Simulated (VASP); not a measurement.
MoSe:

```
Mo Se
1.0
     0.00000    2.61016    2.61016
     2.61016    0.00000    2.61016
     2.61016    2.61016    0.00000
Mo Se
1 1
Direct
  0.00000 0.00000 0.00000
  0.50000 0.50000 0.50000
```

Base run:

* Program: VASP 6.6.1
* Functional: PBE
* Potentials or basis: VASP PAW PBE potentials, release 64 (Mo_sv, Se)
* Cutoff: 520 eV
* k mesh: 14 × 14 × 14
* Occupations: gaussian, width 0.1 eV
* Spin: collinear spin
* Starting moments: [2.15, 0.07] μB
* Fixed moment: 2.62 μB

Its results: pressure 11.0 GPa; site moments Mo +2.27; Se +0.05 μB.

Question: The run is repeated on the same cell with these changes: fixed moment from 2.62 μB to 2.25 μB; moments at the start from [2.15, 0.07] to [1.88, 0.04]. What comes out?

Answer: Pressure 8.3 GPa; site moments Mo +1.99; Se +0.02 μB.

Caveats: the cell stands under pressure; the total moment is fixed, so each spin has its own Fermi level and the state may be an excited one.

Run times: of two timed runs behind this (PBE single point; inputs of 2 atoms), the shorter took 2.1 min of wall time and the longer 2.5 min, on one MPI rank of virtual AMD Turin. Launch command: `mpirun -np 1 vasp_std > vasp.out`. The hosts were shared with other jobs, which can slow a run.
